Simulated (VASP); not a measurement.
# Cd (R-3m) in VASP: elastic constants with r2SCAN+rVV10

Aim: the elastic constants of Cd with r2SCAN+rVV10.

All numbers are computed with VASP 6.6.1; they aren't measurements. Logs are shortened: lines on timing, memory, paths and dates and some standing lists are left out, and cuts for length are marked.

**1. The cell of the first run**

It takes space group R-3m (No. 166, trigonal). Conventional cell: a = 3.082 Å, b = 3.082 Å, c = 7.041 Å, α = 90.00°, β = 90.00°, γ = 120.00°. Cd (site symmetry -3m) has 12 Cd at 2.95 to 3.08 Å within 3.9 Å.

**2. Elastic constants, r2SCAN+rVV10 (volume scaled by 0.88)**

Contents of INCAR:

```
ALGO = Normal ; BPARAM = 11.95
CPARAM = 0.0093 ; EDIFF = 1E-8
ENCUT = 600 ; IBRION = 6
ISIF = 3 ; ISMEAR = 1
IVDW_NL = 2 ; LASPH = T
LCHARG = F ; LMIXTAU = T
LREAL = F ; LUSE_VDW = T
LWAVE = F ; METAGGA = R2SCAN
NBANDS = 12 ; NELM = 100
NFREE = 2 ; NSW = 1
POTIM = 0.015 ; PREC = Accurate
SIGMA = 0.01
```

Contents of KPOINTS:

```
k-points
0
Gamma
  8 8 8
```

Contents of POSCAR:

```
Cd
1.0
    1.5409485614      0.8896670668      2.3471128664
   -1.5409485614      0.8896670668      2.3471128664
    0.0000000000     -1.7793341335      2.3471128664
Cd
1
Direct
    0.0000000000      0.0000000000      0.0000000000
```

Potentials or basis: VASP PAW PBE potentials, release 64 (Cd).

Run with:

```console
$ cat potpaw_PBE.64/Cd/POTCAR > POTCAR
$ mpirun -np 1 vasp_std > vasp.out
```

OUTCAR:

```text
BPARAM = 11.95
   EDIFF = 1E-8
   ENCUT = 600
   IBRION = 6
   ISIF = 3
   ISMEAR = 1
   IVDW_NL = 2
   LASPH = T
   LREAL = F
   METAGGA = R2SCAN
   NELM = 100
   NFREE = 2
   NSW = 1
   POTIM = 0.015
   PREC = Accurate

 ion  position               nearest neighbor table
   1  0.000  0.000  0.000-

  LATTYP: Found a trigonal (rhomboedric) cell.
 ALAT       =     2.9453299928
 COS(alpha) =     0.4525576903

  Lattice vectors:

 A1 = (   1.5409485614,   0.8896670668,   2.3471128664)
 A2 = (  -1.5409485614,   0.8896670668,   2.3471128664)
 A3 = (   0.0000000000,  -1.7793341335,   2.3471128664)

Analysis of symmetry for initial positions (statically):
=====================================================================
 Subroutine PRICEL returns:
 Original cell was already a primitive cell.

 Routine SETGRP: Setting up the symmetry group for a
 trigonal (rhombohedral) supercell.

 Subroutine GETGRP returns: Found 12 space group operations
 (whereof 12 operations were pure point group operations)
 out of a pool of 12 trial point group operations.

The static configuration has the point symmetry D_3d.

Analysis of symmetry for dynamics (positions and initial velocities):
=====================================================================
 Subroutine PRICEL returns:
 Original cell was already a primitive cell.

 Routine SETGRP: Setting up the symmetry group for a
 trigonal (rhombohedral) supercell.

 Subroutine GETGRP returns: Found 12 space group operations
 (whereof 12 operations were pure point group operations)
 out of a pool of 12 trial point group operations.

The dynamic configuration has the point symmetry D_3d.

 Subroutine INISYM returns: Found 12 space group operations
 (whereof 12 operations are pure point group operations),
 and found     1 'primitive' translations

----------------------------------------------------------------------------------------

                                     Primitive cell

  volume of cell :      19.3064

  direct lattice vectors                    reciprocal lattice vectors
     1.540948561  0.889667067  2.347112866     0.324475464  0.187335997  0.142018451
    -1.540948561  0.889667067  2.347112866    -0.324475464  0.187335997  0.142018451
     0.000000000 -1.779334133  2.347112866     0.000000000 -0.374671993  0.142018451

  length of vectors
     2.945329993  2.945329993  2.945329993     0.400684842  0.400684842  0.400684842

  position of ions in fractional coordinates (direct lattice)
     0.000000000  0.000000000  0.000000000

  ion indices of the primitive-cell ions
   primitive index   ion index
                 1           1

----------------------------------------------------------------------------------------

 KPOINTS: k-points

Automatic generation of k-mesh.
 Grid dimensions read from file:
 generate k-points for:    8    8    8

 Generating k-lattice:

  Cartesian coordinates                     Fractional coordinates (reciprocal lattice)
     0.040559433  0.023417000  0.017752306     0.125000000 -0.000000000  0.000000000
    -0.040559433  0.023417000  0.017752306    -0.000000000  0.125000000  0.000000000
     0.000000000 -0.046833999  0.017752306     0.000000000  0.000000000  0.125000000
[... 99 lines left out ...]

 number of electron      12.0000000 magnetization

 Free energy of the ion-electron system (eV)
  ---------------------------------------------------
  ext. energy  EPLUGINS =         0.00000000
  ---------------------------------------------------
  free energy    TOTEN  =       -19.66470263 eV

  energy without entropy =      -19.66465838  energy(sigma->0) =      -19.66468788

------------------------ aborting loop because EDIFF is reached ----------------------------------------

  FORCE on cell =-STRESS in cart. coord.  units (eV):
  Direction    XX          YY          ZZ          XY          YZ          ZX
  --------------------------------------------------------------------------------------
  -------------------------------------------------------------------------------------
  Total        0.9570770      0.9570770      0.9948109      0.0000000      0.0000000      0.0000000
  in kB       79.4248852     79.4248852     82.5563006      0.0000000      0.0000000      0.0000000
  external PRESSURE =      80.4686904 kB  Pullay stress =       0.0000000 kB
[... 86 lines left out ...]
  FREE ENERGIE OF THE ION-ELECTRON SYSTEM (eV)
  ---------------------------------------------------
  free  energy   TOTEN  =       -19.6485692565 eV

  energy  without entropy=      -19.6485539782  energy(sigma->0) =      -19.64856416

[... ionic steps 4 to 14 ...]

--------------------------------------- Ionic step       15  -------------------------------------------

 number of electron      11.9999999 magnetization

------------------------ aborting loop because EDIFF is reached ----------------------------------------
[... 65 lines left out ...]
--------------------------------------- Ionic step       17  -------------------------------------------

 number of electron      12.0000000 magnetization

 Free energy of the ion-electron system (eV)
  ---------------------------------------------------
  ext. energy  EPLUGINS =         0.00000000
  ---------------------------------------------------
  free energy    TOTEN  =       -19.66470343 eV

  energy without entropy =      -19.66465921  energy(sigma->0) =      -19.66468869

 E-fermi :   3.4860     XC(G=0): -12.5534

 val. band max:        3.4829406846   @ k =  -0.3750   0.5000   0.1250
 cond. band min:       3.5505926936   @ k =  -0.3750   0.1250   0.1250
 fundamental gap:      0.0676520090
 Fermi energy:         3.4859983573

 k-point     1 :       0.0000    0.0000    0.0000
  band No.  band energies     occupation
      1      -6.4547      2.00000
      2      -6.3431      2.00000
      3      -6.3431      2.00000
      4      -6.0019      2.00000
      5      -5.5874      2.00000
      6      -5.5874      2.00000
      7      18.2760      0.00000
      8      19.8467      0.00000
      9      19.8467      0.00000
     10      22.9471      0.00000
     11      23.5547      0.00000
     12      23.5547      0.00000
[... 331 lines left out ...]
 k-point    24 :       0.3750    0.1250    0.1250
  band No.  band energies     occupation
      1      -6.5763      2.00000
      2      -6.1392      2.00000
      3      -6.0144      2.00000
      4      -5.6537      2.00000
      5      -5.5243      2.00000
      6      -2.9748      2.00000
      7       8.9350      0.00000
      8      15.5561      0.00000
      9      19.2330      0.00000
     10      19.8876      0.00000
     11      22.3087      0.00000
     12      23.0967      0.00000

 [... further k-points ...]
[... 5 lines left out ...]
  --------------------------------------------------------------------------------------
  -------------------------------------------------------------------------------------
  Total        0.9572168      0.9572168      0.9952527      0.0000000      0.0000000      0.0000000
  in kB       79.4364846     79.4364847     82.5929647      0.0000000      0.0000000      0.0000000
  external PRESSURE =      80.4886447 kB  Pullay stress =       0.0000000 kB
[... 16 lines left out ...]
  FREE ENERGIE OF THE ION-ELECTRON SYSTEM (eV)
  ---------------------------------------------------
  free  energy   TOTEN  =       -19.6647034347 eV

  energy  without entropy=      -19.6646592081  energy(sigma->0) =      -19.66468869

 INTERNAL STRAIN TENSORS FROM STRAINED CELLS
 ============================================

 INTERNAL STRAIN TENSOR FOR ION    1 for displacements in x,y,z  (eV/Angst):
          X           Y           Z          XY          YZ          ZX
  --------------------------------------------------------------------------------
  x    -0.00000    -0.00000     0.00000     0.00000     0.00000    -0.00000
  y     0.00000     0.00000     0.00000    -0.00000    -0.00000     0.00000
  z     0.00000     0.00000     0.00000     0.00000     0.00000     0.00000

 INTERNAL STRAIN TENSORS FROM DISPLACED ATOMS
 ============================================

 INTERNAL STRAIN TENSOR FOR ION    1 for displacements in x,y,z  (eV/Angst):
          X           Y           Z          XY          YZ          ZX
  --------------------------------------------------------------------------------
  x     0.00000     0.00000     0.00000     0.00000     0.00000     0.00000
  y     0.00000     0.00000     0.00000     0.00000     0.00000     0.00000
  z     0.00000     0.00000     0.00000     0.00000     0.00000     0.00000

 Eigenvectors and eigenvalues of the dynamical matrix
 ----------------------------------------------------

   1 f  =    0.000000 THz     0.000000 2PiTHz    0.000000 cm-1     0.000000 meV
             X         Y         Z           dx          dy          dz
      0.000000  0.000000  0.000000     0.000000    1.000000   -0.000000

   2 f  =    0.000000 THz     0.000000 2PiTHz    0.000000 cm-1     0.000000 meV
             X         Y         Z           dx          dy          dz
      0.000000  0.000000  0.000000     1.000000   -0.000000    0.000000

   3 f/i=    0.000000 THz     0.000000 2PiTHz    0.000000 cm-1     0.000000 meV
             X         Y         Z           dx          dy          dz
      0.000000  0.000000  0.000000    -0.000000   -0.000000   -1.000000

--------------------------------------------------------------------------------------------------------

 ELASTIC MODULI CONTR FROM IONIC RELAXATION (kBar)
 Direction    XX          YY          ZZ          XY          YZ          ZX
 --------------------------------------------------------------------------------
 XX           0.0000      0.0000      0.0000      0.0000      0.0000      0.0000
 YY           0.0000      0.0000      0.0000      0.0000      0.0000      0.0000
 ZZ           0.0000      0.0000      0.0000      0.0000      0.0000      0.0000
 XY           0.0000      0.0000      0.0000      0.0000      0.0000      0.0000
 YZ           0.0000      0.0000      0.0000      0.0000      0.0000      0.0000
 ZX           0.0000      0.0000      0.0000      0.0000      0.0000      0.0000
 --------------------------------------------------------------------------------

 TOTAL ELASTIC MODULI (kBar)
 Direction    XX          YY          ZZ          XY          YZ          ZX
 --------------------------------------------------------------------------------
 XX        1123.6694   1040.8747    499.8065      0.0000     91.7182      0.0000
 YY        1040.8747   1123.6694    499.8065      0.0000    -91.7182      0.0000
 ZZ         499.8065    499.8065   1989.5227      0.0000      0.0000      0.0000
 XY           0.0000      0.0000      0.0000     41.3974      0.0000     91.7182
 YZ          91.7182    -91.7182      0.0000      0.0000   -459.3253      0.0000
 ZX           0.0000      0.0000      0.0000     91.7182      0.0000   -459.3251
 --------------------------------------------------------------------------------
```

Run time: 17 min. Hardware: 1 thread of Intel Xeon 6975P-C (Granite Rapids), shared host; peak memory 0.35 GiB.

What came out:

```
Voigt bulk modulus : 100 GPa
```

Elastic tensor in Voigt notation (GPa, in the Cartesian axes of the cell as first typed):
```
120 112  58   9   0   0
112 120  58  -9   0   0
 58  58 207   0   0   0
  9  -9   0 -46   0   0
  0   0   0   0 -46   9
  0   0   0   0   9   4
```

Clamped-ion elastic tensor (GPa):
```
120 112  58   9   0   0
112 120  58  -9   0   0
 58  58 207   0   0   0
  9  -9   0 -46   0   0
  0   0   0   0 -46   9
  0   0   0   0   9   4
```

On the elastic constants: the cell is under a pressure of 8.0 GPa, the mean of the first three numbers on the first "in kB" line of OUTCAR. By convention, VASP's IBRION = 6 tables give the curvature of the energy in logarithmic strain, while the moduli and stability follow from the slopes of stress against strain. In a stressed cell the two differ by the pressure in the nine constants of the upper-left block (C11, C12, …, C33). So 8.0 GPa was added to those nine, and the others, such as C44, are unchanged. That makes C11 120 GPa in place of 112, and the Voigt bulk modulus 100 GPa in place of 92. The table in the OUTCAR excerpt is as VASP printed it.

Caveat: the cell is under stress, which shifts elastic constants; the elastic tensor has a negative eigenvalue, so either the cell is unstable as it stands or the mesh is too thin; the PAW data sets were made with another functional, which shifts forces and pressure a little.
